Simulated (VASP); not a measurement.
# InP (F-43m) in VASP: elastic constants with r2SCAN

Aim: the elastic constants of InP with r2SCAN.

Everything below comes from runs of VASP 6.6.1. Logs are shortened: lines on timing, memory, paths and dates and some standing lists are left out, and cuts for length are marked.

### Step 1. The cell of the first run

Symmetry: F-43m, No. 216, cubic system. The conventional cell has a = 5.689 Å, b = 5.689 Å, c = 5.689 Å, α = 90.00°, β = 90.00°, γ = 90.00°. Within 3.3 Å of In (site symmetry -43m) lie 4 P at 2.46 Å. P (site symmetry -43m) has 4 In at 2.46 Å within 3.3 Å.

### Step 2. Elastic constants, r2SCAN

The input, INCAR:

```
SYSTEM = InP
  PREC = Accurate
  ENCUT = 550
  EDIFF = 1E-8
  ISMEAR = 0
  SIGMA = 0.01
  LREAL = .False.
  LASPH = .True.
  NELM = 120
  ALGO = Normal
  ISIF = 3
  LWAVE = .False.
  LCHARG = .False.
  METAGGA = R2SCAN
  LMIXTAU = .True.
  IBRION = 6
  NFREE = 2
  POTIM = 0.015
  NSW = 1
  GGA_COMPAT = .False.
```

The input, KPOINTS:

```
regular mesh
0
Gamma
  8 8 8
  0 0 0
```

The input, POSCAR:

```
InP
1.0
    0.0000000000      2.8442767085      2.8442767085
    2.8442767085      0.0000000000      2.8442767085
    2.8442767085      2.8442767085      0.0000000000
In P
1 1
Direct
    0.0000000000      0.0000000000      0.0000000000
    0.7500000000      0.7500000000      0.7500000000
```

Potentials or basis: VASP PAW PBE potentials, release 64 (In_d, P).

Run with:

```console
> cat potpaw_PBE.64/In_d/POTCAR potpaw_PBE.64/P/POTCAR > POTCAR
> mpirun -np 1 vasp_std > vasp.out
```

OUTCAR:

```text
SYSTEM = InP
   PREC = Accurate
   ENCUT = 550
   EDIFF = 1E-8
   ISMEAR = 0
   LREAL = .False.
   LASPH = .True.
   NELM = 120
   ISIF = 3
   METAGGA = R2SCAN
   IBRION = 6
   NFREE = 2
   POTIM = 0.015
   NSW = 1

 ion  position               nearest neighbor table
   1  0.000  0.000  0.000-   2 2.46   2 2.46   2 2.46   2 2.46
   2  0.750  0.750  0.750-   1 2.46   1 2.46   1 2.46   1 2.46

  LATTYP: Found a face centered cubic cell.
 ALAT       =     5.6885534170

  Lattice vectors:

 A1 = (   0.0000000000,   2.8442767085,   2.8442767085)
 A2 = (   2.8442767085,   0.0000000000,   2.8442767085)
 A3 = (   2.8442767085,   2.8442767085,   0.0000000000)

Analysis of symmetry for initial positions (statically):
=====================================================================
 Subroutine PRICEL returns:
 Original cell was already a primitive cell.

 Routine SETGRP: Setting up the symmetry group for a
 face centered cubic supercell.

 Subroutine GETGRP returns: Found 24 space group operations
 (whereof 24 operations were pure point group operations)
 out of a pool of 48 trial point group operations.

The static configuration has the point symmetry T_d .

Analysis of symmetry for dynamics (positions and initial velocities):
=====================================================================
 Subroutine PRICEL returns:
 Original cell was already a primitive cell.

 Routine SETGRP: Setting up the symmetry group for a
 face centered cubic supercell.

 Subroutine GETGRP returns: Found 24 space group operations
 (whereof 24 operations were pure point group operations)
 out of a pool of 48 trial point group operations.

The dynamic configuration has the point symmetry T_d .

 Subroutine INISYM returns: Found 24 space group operations
 (whereof 24 operations are pure point group operations),
 and found     1 'primitive' translations

----------------------------------------------------------------------------------------

                                     Primitive cell

  volume of cell :      46.0199

  direct lattice vectors                    reciprocal lattice vectors
     0.000000000  2.844276708  2.844276708    -0.175791616  0.175791616  0.175791616
     2.844276708  0.000000000  2.844276708     0.175791616 -0.175791616  0.175791616
     2.844276708  2.844276708  0.000000000     0.175791616  0.175791616 -0.175791616

  length of vectors
     4.022414696  4.022414696  4.022414696     0.304480011  0.304480011  0.304480011

  position of ions in fractional coordinates (direct lattice)
     0.000000000  0.000000000  0.000000000
     0.750000000  0.750000000  0.750000000

  ion indices of the primitive-cell ions
   primitive index   ion index
                 1           1
                 2           2

----------------------------------------------------------------------------------------

 KPOINTS: regular mesh

Automatic generation of k-mesh.
 Grid dimensions read from file:
 generate k-points for:    8    8    8

 Generating k-lattice:

  Cartesian coordinates                     Fractional coordinates (reciprocal lattice)
    -0.021973952  0.021973952  0.021973952     0.125000000  0.000000000  0.000000000
     0.021973952 -0.021973952  0.021973952     0.000000000  0.125000000  0.000000000
     0.021973952  0.021973952 -0.021973952     0.000000000  0.000000000  0.125000000

  Length of vectors
     0.038060001  0.038060001  0.038060001

  Shift w.r.t. Gamma in fractional coordinates (k-lattice)
     0.000000000  0.000000000  0.000000000

 Subroutine IBZKPT returns following result:
 ===========================================

 Found     29 irreducible k-points:

 Following reciprocal coordinates:
            Coordinates               Weight
  0.000000  0.000000  0.000000      1.000000
  0.125000  0.000000  0.000000      8.000000
  0.250000  0.000000  0.000000      8.000000
  0.375000  0.000000  0.000000      8.000000
  0.500000  0.000000  0.000000      4.000000
[... 60 lines left out ...]
  Fermi-wavevector in a.u.,A,eV,Ry     =   1.197247  2.262469 19.502602  1.433401
  Thomas-Fermi vector in A             =   2.333167
   LORBIT       =      0    0 simple, 1 ext, 2 COOP (PROOUT), +10 PAW based schemes
   METAGGA = R2SCAN    functional components
   LHFCALC =     F    Hartree Fock is set to
   AEXX    =    0.0000 exact exchange contribution
   IVDW    =     0    specifies the selected vdW correction
   LEPSILON=     F    determine dielectric tensor
   LRPA    =     F    only Hartree local field effects (RPA)
 finite differences with symmetry
 non-spin polarized calculation
 Gauss-broadening in eV      SIGMA  =   0.01
  energy-cutoff  :      550.00
  volume of cell :       46.02
 maximum number of plane-waves:      1365
   NGX = 15   NGY = 15   NGZ = 15

--------------------------------------- Ionic step        1  -------------------------------------------

 number of electron      18.0000004 magnetization

 Free energy of the ion-electron system (eV)
  ---------------------------------------------------
  ext. energy  EPLUGINS =         0.00000000
  ---------------------------------------------------
  free energy    TOTEN  =       -32.14595616 eV

  energy without entropy =      -32.14595616  energy(sigma->0) =      -32.14595616

------------------------ aborting loop because EDIFF is reached ----------------------------------------

  FORCE on cell =-STRESS in cart. coord.  units (eV):
  Direction    XX          YY          ZZ          XY          YZ          ZX
  --------------------------------------------------------------------------------------
  -------------------------------------------------------------------------------------
  Total        2.8178641      2.8178641      2.8178641      0.0000000      0.0000000      0.0000000
  in kB       98.1036358     98.1036358     98.1036358      0.0000000      0.0000000      0.0000000
  external PRESSURE =      98.1036358 kB  Pullay stress =       0.0000000 kB
[... 89 lines left out ...]
  FREE ENERGIE OF THE ION-ELECTRON SYSTEM (eV)
  ---------------------------------------------------
  free  energy   TOTEN  =       -32.0993087757 eV

  energy  without entropy=      -32.0993087757  energy(sigma->0) =      -32.09930878

[... ionic steps 4 to 14 ...]

--------------------------------------- Ionic step       15  -------------------------------------------

 number of electron      18.0000002 magnetization

------------------------ aborting loop because EDIFF is reached ----------------------------------------
[... 67 lines left out ...]
--------------------------------------- Ionic step       17  -------------------------------------------

 number of electron      18.0000004 magnetization

 Free energy of the ion-electron system (eV)
  ---------------------------------------------------
  ext. energy  EPLUGINS =         0.00000000
  ---------------------------------------------------
  free energy    TOTEN  =       -32.14478197 eV

  energy without entropy =      -32.14478197  energy(sigma->0) =      -32.14478197

 E-fermi :   6.1632     XC(G=0): -10.3112

 val. band max:        6.0831674894   @ k =   0.0000   0.0000   0.0000
 cond. band min:       7.7421162491   @ k =   0.0000   0.0000   0.0000
 fundamental gap:      1.6589487597
 Fermi energy:         6.1632060047

 k-point     1 :       0.0000    0.0000    0.0000
  band No.  band energies     occupation
      1      -8.8203      2.00000
      2      -8.8156      2.00000
      3      -8.8098      2.00000
      4      -8.5802      2.00000
      5      -8.5802      2.00000
      6      -6.6223      2.00000
      7       6.0273      2.00000
      8       6.0562      2.00000
      9       6.0832      2.00000
     10       7.7421      0.00000
     11      10.4599      0.00000
     12      10.4758      0.00000
     13      10.4934      0.00000
[... 354 lines left out ...]
  band No.  band energies     occupation
      1      -9.0244      2.00000
      2      -8.7427      2.00000
      3      -8.7159      2.00000
      4      -8.5893      2.00000
      5      -8.5618      2.00000
      6      -4.1048      2.00000
      7      -0.0587      2.00000
      8       2.9705      2.00000
      9       4.1040      2.00000
     10       9.8642      0.00000
     11      10.4645      0.00000
     12      12.5722      0.00000
     13      14.0179      0.00000

 [... further k-points ...]

------------------------ aborting loop because EDIFF is reached ----------------------------------------

  FORCE on cell =-STRESS in cart. coord.  units (eV):
  Direction    XX          YY          ZZ          XY          YZ          ZX
  --------------------------------------------------------------------------------------
  -------------------------------------------------------------------------------------
  Total        2.8153760      2.8192978      2.8192978      0.0000000     -0.1907147      0.0000000
  in kB       98.0170111     98.1535473     98.1535473      0.0000000     -6.6397120      0.0000000
  external PRESSURE =      98.1080352 kB  Pullay stress =       0.0000000 kB
[... 17 lines left out ...]
  FREE ENERGIE OF THE ION-ELECTRON SYSTEM (eV)
  ---------------------------------------------------
  free  energy   TOTEN  =       -32.1447819734 eV

  energy  without entropy=      -32.1447819734  energy(sigma->0) =      -32.14478197

 INTERNAL STRAIN TENSORS FROM STRAINED CELLS
 ============================================

 INTERNAL STRAIN TENSOR FOR ION    1 for displacements in x,y,z  (eV/Angst):
          X           Y           Z          XY          YZ          ZX
  --------------------------------------------------------------------------------
  x    -0.00000    -0.00000     0.00000    -0.00000   -12.71517     0.00000
  y     0.00000    -0.00000     0.00000    -0.00000    -0.00000   -12.71079
  z     0.00000    -0.00000    -0.00000   -12.71049    -0.00000    -0.00000

 INTERNAL STRAIN TENSORS FROM DISPLACED ATOMS
 ============================================

 INTERNAL STRAIN TENSOR FOR ION    1 for displacements in x,y,z  (eV/Angst):
          X           Y           Z          XY          YZ          ZX
  --------------------------------------------------------------------------------
  x     0.00000     0.00000     0.00000     0.00000   -12.70427     0.00000
  y     0.00000     0.00000     0.00000     0.00000     0.00000   -12.70427
  z     0.00000     0.00000     0.00000   -12.70427     0.00000     0.00000

 INTERNAL STRAIN TENSOR FOR ION    2 for displacements in x,y,z  (eV/Angst):
          X           Y           Z          XY          YZ          ZX
  --------------------------------------------------------------------------------
  x     0.00000     0.00000     0.00000     0.00000    12.71442     0.00000
  y     0.00000     0.00000     0.00000     0.00000     0.00000    12.71442
  z     0.00000     0.00000     0.00000    12.71442     0.00000     0.00000

 Eigenvectors and eigenvalues of the dynamical matrix
 ----------------------------------------------------

   1 f  =   10.225579 THz    64.249206 2PiTHz  341.088594 cm-1    42.289577 meV
             X         Y         Z           dx          dy          dz
      0.000000  0.000000  0.000000    -0.460747    0.000000    0.000000
      4.266415  4.266415  4.266415     0.887531    0.000000    0.000000
[... 21 lines left out ...]
   6 f/i=    0.002029 THz     0.012746 2PiTHz    0.067664 cm-1     0.008389 meV
             X         Y         Z           dx          dy          dz
      0.000000  0.000000  0.000000    -0.887531    0.000000    0.000000
      4.266415  4.266415  4.266415    -0.460747    0.000000    0.000000

--------------------------------------------------------------------------------------------------------

 ELASTIC MODULI CONTR FROM IONIC RELAXATION (kBar)
 Direction    XX          YY          ZZ          XY          YZ          ZX
 --------------------------------------------------------------------------------
 XX          -0.0000      0.0000     -0.0000      0.0000      0.0000     -0.0000
 YY           0.0000     -0.0000     -0.0000     -0.0000      0.0000      0.0000
 ZZ          -0.0000     -0.0000     -0.0000      0.0000      0.0000      0.0000
 XY           0.0000     -0.0000      0.0000   -538.9929     -0.0000     -0.0000
 YZ           0.0000      0.0000      0.0000     -0.0000   -538.9929     -0.0000
 ZX          -0.0000      0.0000      0.0000     -0.0000     -0.0000   -538.9929
 --------------------------------------------------------------------------------

 TOTAL ELASTIC MODULI (kBar)
 Direction    XX          YY          ZZ          XY          YZ          ZX
 --------------------------------------------------------------------------------
 XX        1264.1425    868.8389    868.8389      0.0000      0.0000      0.0000
 YY         868.8389   1264.1425    868.8389     -0.0000      0.0000     -0.0000
 ZZ         868.8389    868.8389   1264.1425      0.0000      0.0000     -0.0000
 XY           0.0000     -0.0000      0.0000    464.7393     -0.0000     -0.0000
 YZ           0.0000      0.0000      0.0000     -0.0000    464.7393     -0.0000
 ZX           0.0000     -0.0000     -0.0000     -0.0000     -0.0000    464.7393
 --------------------------------------------------------------------------------
```

Run time: 24 min. Hardware: 1 thread of Intel Xeon 6975P-C (Granite Rapids), shared host; peak memory 0.33 GiB.

Results:

```
Elastic constants C11, C12, C44                         : 136, 97, 46 GPa
Voigt bulk modulus                                      : 110 GPa
Highest phonon frequency at Γ, LO-TO splitting left out : 341 cm⁻¹
```

Phonon frequencies in cm⁻¹ (negative: imaginary):
| q point | frequencies |
| --- | --- |
| (0.000, 0.000, 0.000) | 0 0 0 341 341 341 |

Elastic tensor in Voigt notation (GPa, in the Cartesian axes of the cell as first typed):
```
136  97  97   0   0   0
 97 136  97   0   0   0
 97  97 136   0   0   0
  0   0   0  46   0   0
  0   0   0   0  46   0
  0   0   0   0   0  46
```

Clamped-ion elastic tensor (GPa):
```
136  97  97   0   0   0
 97 136  97   0   0   0
 97  97 136   0   0   0
  0   0   0 100   0   0
  0   0   0   0 100   0
  0   0   0   0   0 100
```

Note on the elastic constants: the cell is under a pressure of 9.8 GPa, the mean of the first three numbers on OUTCAR's first "in kB" line. With IBRION = 6, VASP's tables follow a convention in which the nine constants of the upper-left block (C11, C12, …, C33) lack the cell's pressure, while stability, moduli and sound speeds follow from the slopes of stress against strain, which include it. So 9.8 GPa was added to those nine, and the others, such as C44, are unchanged. That makes C11 136 GPa in place of 126, and the Voigt bulk modulus 110 GPa in place of 100. The table in the OUTCAR excerpt is as VASP printed it.

Caveat: the cell is under stress, which shifts elastic constants; the PAW data sets were made with another functional, which shifts forces and pressure a little; spin-orbit coupling is left out, which moves the levels of the heavy elements.
